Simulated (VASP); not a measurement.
Wanted: the native input for a VASP 6.6.1 run.

```
Task                   : single point
Functional             : PBE
Potentials or basis    : VASP PAW PBE potentials, release 64 (Si, O)
Cutoff                 : 520 eV
k mesh                 : 1 × 1 × 1
Occupations            : fermi-dirac, width 0.01 eV
Spin                   : no spin polarisation
Dipole correction      : no
Further INCAR settings : LREAL = Auto; ALGO = Normal; EDIFF = 1e-06; NBANDS = 154
```

The structure of Si16O31 (a cell with a defect) lies in POSCAR:

```
Si16O31
1.0
   -5.0813926900      5.0813926900      7.0944098900
    5.0813926900     -5.0813926900      7.0944098900
    5.0813926900      5.0813926900     -7.0944098900
Si O
16 31
Direct
    0.0819202571      0.0881674617      0.7064581935
    0.1440210205      0.6501921938      0.2556319850
    0.6112485669      0.0928910692      0.2084046766
    0.6176450672      0.6322346698      0.7238292186
    0.4593570553      0.1970814193     -0.0622781035
    0.5246079182      0.7486879233      0.5388002201
    0.9816623116      0.2848131964      0.5231675964
    1.0057042000      0.8088791245      0.0284043192
    0.0434352337      0.2805070511      0.0369526646
   -0.0228902064      0.7106431431      0.4668485875
    0.5211621003      0.2455497661      0.4965053193
    0.5081807283      0.7202213175     -0.0035682147
    0.1538694230      0.1858366434      0.3172958868
    0.1294987334      0.6573409341      0.7809558800
    0.6631707798      0.1385691277      0.7712981931
    0.6054824418      0.5694364184      0.2324282086
    0.0774301950      0.1569484540      0.8867965487
    0.0243282655      0.6588339407      0.3206257810
    0.5181980222      0.1493636072      0.3095553908
    0.5212004808      0.6503206925      0.8204812646
    0.0234985462      0.4729205136      0.6811922855
    0.0325607903      0.9994616578      0.1584215291
    0.4959359928      0.3795182042      0.1024871589
    0.6225033045      0.9439213880      0.6715840928
    0.2677215203      0.1127388122      0.7696494325
    0.3306425547      0.7249490218      0.4373456522
    0.7959097581      0.2162543015      0.3452368488
    0.8114855883      0.7154466616      0.8917274803
    0.3380679517      0.1914073715      0.4379982292
    0.3192697042      0.6904137222      0.9197609366
    0.8515652893      0.2260617721      0.9486302858
    0.7958569961      0.5898049226      0.3539264941
    0.1446748955      0.2796641675      0.2216725943
    0.1048988462      0.6889129504      0.6281994317
    0.6342506716      0.1925091773      0.6330414113
    0.5763812822      0.6302047154      0.1005106338
    0.1060868403      0.4632578189      0.0975860419
   -0.0233910633      0.8960102278      0.5560613344
    0.5865793345      0.4388277149      0.5905711649
    0.6146051131      0.9121219735      0.1503314242
    0.1031172166      0.2782053379      0.4604838954
    0.0716543789      0.7836261199      0.9021638908
    0.5539967106      0.2037356486      0.8490359362
    0.5553161298      0.6682581980      0.3748124021
    0.5139953561      0.0885300099      0.0199891066
    1.0018195217      0.1799900047      0.6083205311
    1.1071433092      0.7491993141      0.1610212101
```

One way to write it, as run:

INCAR

```
SYSTEM = Si16O31
PREC     = Accurate       ! precision mode
ENCUT    = 520            ! plane-wave cutoff, eV
EDIFF    = 1E-6           ! SCF threshold, eV
ISMEAR   = -1             ! smearing method
SIGMA    = 0.01           ! smearing width, eV
LREAL    = Auto         
LASPH    = .True.         ! aspherical terms in the spheres
NELM     = 120            ! most SCF steps
ALGO     = Normal         ! electronic algorithm
ISIF     = 2              ! what is computed and relaxed
LWAVE    = .False.        ! write WAVECAR
LCHARG   = .False.        ! write CHGCAR
GGA      = PE             ! functional
NBANDS   = 154            ! bands
GGA_COMPAT= .False.
```

KPOINTS

```
Automatic mesh
0
Gamma
  1 1 1
  0 0 0
```

Potentials or basis: VASP PAW PBE potentials, release 64 (Si, O).

Command:

```console
$ cat potpaw_PBE.64/Si/POTCAR potpaw_PBE.64/O/POTCAR > POTCAR
$ mpirun -np 1 vasp_gam > vasp.out
```

It gave:

The pressure is -0.9 GPa. The largest force is 0.041 eV/Å and the band gap on the k mesh is 5.62 eV.

Caveat: the k points lie up to 0.76 Å⁻¹ apart.

Wall time 7.7 min on 1 thread of Intel Xeon 8259CL, on a shared host, peak memory 0.89 GiB.
